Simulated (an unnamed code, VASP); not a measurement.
**Two plane-wave programs on Bi**

```xyz
2
Lattice="4.5367 0.0000 0.0000 -2.2684 3.9289 0.0000 0.0000 0.0000 5.1998" Properties=species:S:1:pos:R:3 pbc="T T T"
Bi    0.0000    2.6193    1.3000
Bi    2.2684    1.3096    3.8999
```

Alike in both runs: task relaxation of cell and atoms; functional PBE; k mesh 12 × 12 × 8; occupations gaussian, width 0.1 eV; no spin polarisation.

|  | VASP | unnamed code |
| --- | --- | --- |
| version | VASP 6.6.1 | unnamed code |
| potentials or method | VASP PAW PBE potentials, release 64 (Bi_d), cutoff 600 eV | scalar-relativistic, plane waves, PAW |
| valence electrons in the cell | 30 | 30 |

|  | VASP | unnamed code | unnamed code less VASP |
| --- | --- | --- | --- |
| gap on the k mesh at the Fermi level, each at its own relaxed structure (eV) | none | none | - |
| relaxed volume (Å³/atom) | 35.21 | 35.13 | -0.074 |
| relaxed cell length with the largest relative difference (Å) | 4.238 | 4.254 | +0.0158 |

A gap of «none» marks a metal or a gap that the smearing closes.

Spin-orbit coupling is off throughout. Noted on VASP's run: the volume moved by over 15 %.

Run times:

|  | VASP | unnamed code |
| --- | --- | --- |
| wall time | not given | 29 s |
| run on | 1 core | 2 threads |
| processor | Intel Xeon Platinum 8559C (Emerald Rapids) | Arm Neoverse V2 |
| launch command | `mpirun -np 1 vasp_std > vasp.out` | `dft run input.yaml --threads 2 --pin off --max-ram 5120MiB --backend cpu --events-out ev --progress --plain --runs-dir out` |

Each run was timed once on a shared host, so it is rough. The unnamed code's time covers its whole relaxation, of 7 steps. The unnamed code was a development build. These times show the scale of the cost.
